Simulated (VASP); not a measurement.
# LiTaO3 (R3c) in VASP: notebook

LiTaO3 is run at these levels: PBE; tasks: single point.

All numbers are computed with VASP 6.6.1; they aren't measurements. Logs are shortened: lines on timing, memory, paths and dates and some standing lists are left out, and cuts for length are marked.

### Step 1. The cell of the first run

The structure is trigonal, space group R3c (No. 161). The conventional cell has a = 5.153 Å, b = 5.153 Å, c = 13.781 Å, α = 90.00°, β = 90.00°, γ = 120.00°. Within 2.7 Å of Li (site symmetry 3) lie 6 O at 2.06 to 2.26 Å. Within 2.6 Å of Ta (site symmetry 3) lie 6 O at 1.95 to 2.02 Å. O (site symmetry 1) has 2 Ta at 1.95 to 2.02 Å and 2 Li at 2.06 to 2.26 Å within 2.6 Å.

### Step 2. Single point, PBE

Input file INCAR:

```
SYSTEM = LiTaO3
ALGO = Normal
EDIFF = 1E-6
ENCUT = 750
GGA = PE
GGA_COMPAT = .FALSE.
ISIF = 2
ISMEAR = 0
LASPH = .TRUE.
LCHARG = .FALSE.
LREAL = .FALSE.
LWAVE = .FALSE.
NBANDS = 43
NELM = 120
PREC = Accurate
SIGMA = 0.1
```

Input file KPOINTS:

```
k-points
0
G
  6 6 6
  0 0 0
```

Input file POSCAR:

```
LiTaO3
1.0
    2.5766418300      1.4876248500      4.5935301800
   -2.5766418300      1.4876248500      4.5935301800
    0.0000000000     -2.9752497100      4.5935301800
Li Ta O
2 2 6
Direct
    0.2908999900      0.2908999900      0.2908999900
    0.7908999900      0.7908999900      0.7908999900
    0.0000000000      0.0000000000      0.0000000000
    0.5000000000      0.5000000000      0.5000000000
    0.7324000000      0.1244000200      0.3679000100
    0.3679000100      0.7324000000      0.1244000200
    0.1244000200      0.3679000100      0.7324000000
    0.6244000200      0.2324000000      0.8679000100
    0.2324000000      0.8679000100      0.6244000200
    0.8679000100      0.6244000200      0.2324000000
```

Potentials or basis: VASP PAW PBE potentials, release 64 (Li_sv, Ta_pv, O).

Command:

```sh
> cat potpaw_PBE.64/Li_sv/POTCAR potpaw_PBE.64/Ta_pv/POTCAR potpaw_PBE.64/O/POTCAR > POTCAR
> mpirun -np 1 vasp_std > vasp.out
```

OUTCAR:

```text
SYSTEM = LiTaO3
   EDIFF = 1E-6
   ENCUT = 750
   GGA = PE
   ISIF = 2
   ISMEAR = 0
   LASPH = .TRUE.
   LREAL = .FALSE.
   NELM = 120
   PREC = Accurate

 ion  position               nearest neighbor table
   1  0.291  0.291  0.291-   9 2.06   8 2.06  10 2.06   6 2.26   5 2.26   7 2.26   4 2.88   3 3.03
                             3 3.03   3 3.03
   2  0.791  0.791  0.791-   6 2.06   5 2.06   7 2.06   9 2.26   8 2.26  10 2.26   3 2.88   4 3.03
                             4 3.03   4 3.03
   3  0.000  0.000  0.000-   7 1.95   5 1.95   6 1.95  10 2.02   8 2.02   9 2.02   2 2.88   1 3.03
                             1 3.03   1 3.03
   4  0.500  0.500  0.500-  10 1.95   8 1.95   9 1.95   7 2.02   5 2.02   6 2.02   1 2.88   2 3.03
                             2 3.03   2 3.03
   5  0.732  0.124  0.368-   3 1.95   4 2.02   2 2.06   1 2.26
   6  0.368  0.732  0.124-   3 1.95   4 2.02   2 2.06   1 2.26
   7  0.124  0.368  0.732-   3 1.95   4 2.02   2 2.06   1 2.26
   8  0.624  0.232  0.868-   4 1.95   3 2.02   1 2.06   2 2.26
   9  0.232  0.868  0.624-   4 1.95   3 2.02   1 2.06   2 2.26
  10  0.868  0.624  0.232-   4 1.95   3 2.02   1 2.06   2 2.26

  LATTYP: Found a trigonal (rhomboedric) cell.
 ALAT       =     5.4728996272
 COS(alpha) =     0.5566944846

  Lattice vectors:

 A1 = (   2.5766418300,   1.4876248500,   4.5935301800)
 A2 = (  -2.5766418300,   1.4876248500,   4.5935301800)
 A3 = (   0.0000000000,  -2.9752497100,   4.5935301800)

Analysis of symmetry for initial positions (statically):
=====================================================================
 Subroutine PRICEL returns:
 Original cell was already a primitive cell.

 Routine SETGRP: Setting up the symmetry group for a
 trigonal (rhombohedral) supercell.

 Subroutine GETGRP returns: Found  6 space group operations
 (whereof  3 operations were pure point group operations)
 out of a pool of 12 trial point group operations.

The static configuration has the point symmetry C_3 .
 The point group associated with its full space group is C_3v.

Analysis of symmetry for dynamics (positions and initial velocities):
=====================================================================
 Subroutine PRICEL returns:
 Original cell was already a primitive cell.

 Routine SETGRP: Setting up the symmetry group for a
 trigonal (rhombohedral) supercell.

 Subroutine GETGRP returns: Found  6 space group operations
 (whereof  3 operations were pure point group operations)
 out of a pool of 12 trial point group operations.

The dynamic configuration has the point symmetry C_3 .
 The point group associated with its full space group is C_3v.

 Subroutine INISYM returns: Found  6 space group operations
 (whereof  3 operations are pure point group operations),
 and found     1 'primitive' translations

----------------------------------------------------------------------------------------

                                     Primitive cell

  volume of cell :     105.6441

  direct lattice vectors                    reciprocal lattice vectors
     2.576641830  1.487624850  4.593530180     0.194051030  0.112035414  0.072565831
    -2.576641830  1.487624850  4.593530180    -0.194051030  0.112035414  0.072565831
     0.000000000 -2.975249710  4.593530180     0.000000000 -0.224070828  0.072565831

  length of vectors
     5.472899627  5.472899627  5.472899629     0.235528206  0.235528206  0.235528206

  position of ions in fractional coordinates (direct lattice)
     0.290899990  0.290899990  0.290899990
     0.790899990  0.790899990  0.790899990
     0.000000000  0.000000000  0.000000000
     0.500000000  0.500000000  0.500000000
     0.732400000  0.124400020  0.367900010
     0.367900010  0.732400000  0.124400020
     0.124400020  0.367900010  0.732400000
     0.624400020  0.232400000  0.867900010
     0.232400000  0.867900010  0.624400020
     0.867900010  0.624400020  0.232400000

  ion indices of the primitive-cell ions
   primitive index   ion index
                 1           1
                 2           2
                 3           3
                 4           4
                 5           5
                 6           6
                 7           7
                 8           8
                 9           9
                10          10

----------------------------------------------------------------------------------------

 KPOINTS: k-points

Automatic generation of k-mesh.
 Grid dimensions read from file:
 generate k-points for:    6    6    6

 Generating k-lattice:

  Cartesian coordinates                     Fractional coordinates (reciprocal lattice)
     0.032341838  0.018672569  0.012094305     0.166666667  0.000000000  0.000000000
    -0.032341838  0.018672569  0.012094305     0.000000000  0.166666667  0.000000000
     0.000000000 -0.037345138  0.012094305     0.000000000  0.000000000  0.166666667

  Length of vectors
     0.039254701  0.039254701  0.039254701

  Shift w.r.t. Gamma in fractional coordinates (k-lattice)
     0.000000000  0.000000000  0.000000000

 Subroutine IBZKPT returns following result:
 ===========================================

 Found     32 irreducible k-points:

 Following reciprocal coordinates:
            Coordinates               Weight
  0.000000  0.000000  0.000000      1.000000
  0.166667 -0.000000 -0.000000      6.000000
  0.333333 -0.000000  0.000000      6.000000
  0.500000 -0.000000 -0.000000      3.000000
  0.166667  0.166667 -0.000000      6.000000
  0.333333  0.166667 -0.000000     12.000000
[... 16 lines left out ...]
  0.500000  0.500000  0.166667      6.000000
 -0.333333  0.500000  0.166667     12.000000
 [... further k-points ...]
   k-points           NKPTS =     32   k-points in BZ     NKDIM =     32   number of bands    NBANDS=     43
   number of dos      NEDOS =    301   number of ions     NIONS =     10
   total plane-waves  NPLWV = 125000
   dimension x,y,z NGX =    50 NGY =   50 NGZ =   50
   dimension x,y,z NGXF=   100 NGYF=  100 NGZF=  100
   ions per type =               2   2   6
   NGX,Y,Z   is equivalent  to a cutoff of  15.19, 15.19, 15.19 a.u.
   NGXF,Y,Z  is equivalent  to a cutoff of  30.38, 30.38, 30.38 a.u.
 SYSTEM =  LiTaO3
   PREC   = accura    normal or accurate (medium, high low for compatibility)
   ISTART =      0    job   : 0-new  1-cont  2-samecut
   ICHARG =      2    charge: 1-file 2-atom 10-const
   ISPIN  =      1    spin polarized calculation?
   LNONCOLLINEAR =      F non collinear calculations
   LSORBIT =      F    spin-orbit coupling
   LASPH  =      T    aspherical Exc in radial PAW
   ENCUT  =  750.0 eV  55.12 Ry    7.42 a.u.  12.22 12.22 12.22*2*pi/ulx,y,z
   NELM   =    120;   NELMIN=  2; NELMDL= -5     # of ELM steps
   EDIFF  = 0.1E-05   stopping-criterion for ELM
   LREAL  =      F    real-space projection
[... 7 lines left out ...]
   TEBEG  =    0.0;   TEEND  =   0.0 temperature during run
   PSTRESS=    0.0 pullay stress
   NELECT =      64.0000    total number of electrons
   NUPDOWN=      -1.0000    fix difference up-down
   EMIN   =  10.00;   EMAX   =-10.00  energy-range for DOS
   EFERMI =   0.00;   METHOD = LEGACY
   ISMEAR =     0;   SIGMA  =   0.10  broadening in eV -4-tet -1-fermi 0-gaus
   EFERMI_NEDOS =   21; number of points for ismear=-14 and -15
   IALGO  =     38    algorithm
   IMIX   =      4    mixing-type and parameters
     AMIX     =   0.40;   BMIX     =  1.00
     AMIX_MAG =   1.60;   BMIX_MAG =  1.00
  volume/ion in A,a.u.               =      10.56        71.29
  Fermi-wavevector in a.u.,A,eV,Ry     =   1.385223  2.617692 26.107444  1.918843
  Thomas-Fermi vector in A             =   2.509653
   LORBIT       =      0    0 simple, 1 ext, 2 COOP (PROOUT), +10 PAW based schemes
   GGA     = PE    functional components
   LHFCALC =     F    Hartree Fock is set to
   AEXX    =    0.0000 exact exchange contribution
   IVDW    =     0    specifies the selected vdW correction
   LEPSILON=     F    determine dielectric tensor
   LRPA    =     F    only Hartree local field effects (RPA)
 non-spin polarized calculation
 Gauss-broadening in eV      SIGMA  =   0.10
  energy-cutoff  :      750.00
  volume of cell :      105.64
 maximum number of plane-waves:      4958
 NGX is ok and might be reduce to    50
   NGX = 25   NGY = 25   NGZ = 25

 number of electron      64.0000001 magnetization

 Free energy of the ion-electron system (eV)
  ---------------------------------------------------
  ext. energy  EPLUGINS =         0.00000000
  ---------------------------------------------------
  free energy    TOTEN  =       -84.32810690 eV

  energy without entropy =      -84.32810690  energy(sigma->0) =      -84.32810690

 E-fermi :   2.3628     XC(G=0): -10.8580

 val. band max:        1.7694275669   @ k =  -0.1667   0.1667   0.0000
 cond. band min:       5.2967601956   @ k =   0.5000   0.5000   0.0000
 fundamental gap:      3.5273326287
 Fermi energy:         2.3628057226

 k-point     1 :       0.0000    0.0000    0.0000
  band No.  band energies     occupation
      1     -40.9592      2.00000
      2     -40.9564      2.00000
      3     -31.9561      2.00000
      4     -31.9561      2.00000
      5     -31.9414      2.00000
      6     -31.8395      2.00000
[... 35 lines left out ...]
     42      12.0623      0.00000
     43      13.8860      0.00000

 k-point     2 :       0.1667   -0.0000   -0.0000
  band No.  band energies     occupation
      1     -40.9591      2.00000
      2     -40.9566      2.00000
      3     -31.9493      2.00000
      4     -31.9486      2.00000
      5     -31.9320      2.00000
      6     -31.8480      2.00000
[... 35 lines left out ...]
     42      12.3367      0.00000
     43      13.5801      0.00000

 k-point     3 :       0.3333   -0.0000    0.0000
  band No.  band energies     occupation
      1     -40.9586      2.00000
      2     -40.9572      2.00000
      3     -31.9296      2.00000
      4     -31.9278      2.00000
      5     -31.9068      2.00000
      6     -31.8709      2.00000
[... 919 lines left out ...]
      6     -31.8424      2.00000
[... 35 lines left out ...]
     42      12.1618      0.00000
     43      12.3620      0.00000

 k-point    24 :      -0.3333    0.5000    0.1667
  band No.  band energies     occupation
      1     -40.9582      2.00000
      2     -40.9577      2.00000
      3     -31.9641      2.00000
      4     -31.9611      2.00000
      5     -31.9245      2.00000
      6     -31.8594      2.00000
[... 35 lines left out ...]
     42      12.0908      0.00000
     43      12.6057      0.00000

 [... further k-points ...]
[... 5 lines left out ...]
  --------------------------------------------------------------------------------------
  -------------------------------------------------------------------------------------
  Total        3.3168755      3.3168755      3.9233598      0.0000000     -0.0000000     -0.0000000
  in kB       50.3030646     50.3030646     59.5008838      0.0000000     -0.0000000     -0.0000000
  external PRESSURE =      53.3690043 kB  Pullay stress =       0.0000000 kB

 VOLUME and BASIS-vectors are now :
 -----------------------------------------------------------------------------
  energy-cutoff  :      750.00
  volume of cell :      105.64
      direct lattice vectors                 reciprocal lattice vectors
     2.576641830  1.487624850  4.593530180     0.194051030  0.112035414  0.072565831
    -2.576641830  1.487624850  4.593530180    -0.194051030  0.112035414  0.072565831
     0.000000000 -2.975249710  4.593530180     0.000000000 -0.224070828  0.072565831

 POSITION                                       TOTAL-FORCE (eV/Angst)
 -----------------------------------------------------------------------------------
      0.00000     -0.00000      4.00877         0.000000      0.000000     -0.193666
      0.00000     -0.00000     10.89907         0.000000      0.000000     -0.193666
      0.00000      0.00000      0.00000         0.000000     -0.000000      0.520946
      0.00000     -0.00000      6.89030         0.000000     -0.000000      0.520946
      1.56660      0.18000      5.62570         0.112823     -0.174165     -0.109093
     -0.93919      1.26671      5.62570         0.094420      0.184790     -0.109093
     -0.62741     -1.44672      5.62570        -0.207243     -0.010625     -0.109093
      1.01004     -1.30762      7.92246        -0.112823     -0.174165     -0.109093
     -1.63746     -0.22091      7.92246        -0.094420      0.184790     -0.109093
      0.62741      1.52853      7.92246         0.207243     -0.010625     -0.109093
 -----------------------------------------------------------------------------------
    total drift:                               -0.000000     -0.000000      0.000428

  FREE ENERGIE OF THE ION-ELECTRON SYSTEM (eV)
  ---------------------------------------------------
  free  energy   TOTEN  =       -84.3281068965 eV

  energy  without entropy=      -84.3281068965  energy(sigma->0) =      -84.32810690
```

Run time: 6.5 min. Hardware: 1 thread of Oxide Virtual Turin-like, shared host; peak memory 0.43 GiB.

Results:

- Free energy: -84.3281 eV
- Pressure: 5.3 GPa
- Largest force: 0.521 eV/Å
- Band gap on the k mesh: 3.53 eV (least direct gap 3.57 eV)

Forces in eV/Å, atoms in the order of the input:
```
Li   0.000  0.000 -0.194
Li   0.000  0.000 -0.194
Ta   0.000  0.000  0.521
Ta   0.000  0.000  0.521
O    0.113 -0.174 -0.109
O    0.094  0.185 -0.109
O   -0.207 -0.011 -0.109
O   -0.113 -0.174 -0.109
O   -0.094  0.185 -0.109
O    0.207 -0.011 -0.109
```

Caveat: the cell stands under pressure; spin-orbit coupling is left out, which moves the levels of the heavy elements. Expect the measured gap to be larger: semilocal functionals such as PBE lack the derivative discontinuity.

### Step 3. Single point, PBE

This run uses another cell than the first one, of 10.82 Å³/atom.

Input file INCAR:

```
SYSTEM = LiTaO3
PREC = Accurate
ENCUT = 750
EDIFF = 1E-6
ISMEAR = 0
SIGMA = 0.1
LREAL = .False.
LASPH = .True.
NELM = 120
ALGO = Normal
ISIF = 2
LWAVE = .False.
LCHARG = .False.
GGA = PE
NBANDS = 43
GGA_COMPAT = .False.
```

Input file KPOINTS:

```
regular mesh
0
Gamma
  6 6 6
  0 0 0
```

Input file POSCAR:

```
LiTaO3
1.0
    2.5969767501      1.4993652240      4.6312352257
   -2.5969767501      1.4993652240      4.6312352257
    0.0000000000     -2.9987304531      4.6312352241
Li Ta O
2 2 6
Direct
    0.2871281110      0.2871281110      0.2871281110
    0.7871281110      0.7871281110      0.7871281110
    0.0053976563      0.0053976563      0.0053976563
    0.5053976563      0.5053976563      0.5053976563
    0.7314542306      0.1236344591      0.3679855630
    0.3679855630      0.7314542306      0.1236344591
    0.1236344591      0.3679855630      0.7314542306
    0.6236344591      0.2314542306      0.8679855630
    0.2314542306      0.8679855630      0.6236344591
    0.8679855630      0.6236344591      0.2314542306
```

Potentials or basis: VASP PAW PBE potentials, release 64 (Li_sv, Ta_pv, O).

Command:

```sh
> cat potpaw_PBE.64/Li_sv/POTCAR potpaw_PBE.64/Ta_pv/POTCAR potpaw_PBE.64/O/POTCAR > POTCAR
> mpirun -np 1 vasp_std > vasp.out
```

Run time: 11 min. Hardware: 1 thread of Oxide Virtual Turin-like, shared host; peak memory 0.44 GiB.

Results (log left out):

- Free energy: -84.4225 eV
- Pressure: 0.4 GPa
- Largest force: 0.091 eV/Å
- Band gap on the k mesh: 3.77 eV (least direct gap 3.79 eV)

Forces in eV/Å, atoms in the order of the input:
```
Li   0.000  0.000  0.004
Li   0.000  0.000  0.004
Ta   0.000  0.000 -0.091
Ta   0.000  0.000 -0.091
O   -0.012 -0.037  0.029
O    0.038  0.008  0.029
O   -0.026  0.029  0.029
O    0.012 -0.037  0.029
O   -0.038  0.008  0.029
O    0.026  0.029  0.029
```

Stress tensor (GPa, compression positive):
```
0.31 0.00 0.00
0.00 0.31 0.00
0.00 0.00 0.71
```

Levels at points of the mesh, in eV from the valence-band top:
| k point | band 28 | band 29 | band 30 | band 31 | band 32 | band 33 | band 34 | band 35 | band 36 | band 37 |
| --- | --- | --- | --- | --- | --- | --- | --- | --- | --- | --- |
| (0.00, 0.00, 0.00) | -0.49 | -0.49 | -0.38 | -0.02 | -0.02 | 3.77 | 3.77 | 4.11 | 5.74 | 5.74 |
| (0.50, 0.00, 0.00) | -0.38 | -0.34 | -0.34 | -0.24 | -0.24 | 4.54 | 4.54 | 5.19 | 5.19 | 5.40 |
| (0.50, 0.50, 0.00) | -1.02 | -0.91 | -0.57 | -0.44 | -0.25 | 3.83 | 4.46 | 5.03 | 5.11 | 5.82 |
| (0.50, 0.50, 0.50) | -0.69 | -0.29 | -0.29 | -0.29 | -0.29 | 5.10 | 5.10 | 5.37 | 5.37 | 5.37 |

Caveat: spin-orbit coupling is left out, which moves the levels of the heavy elements.
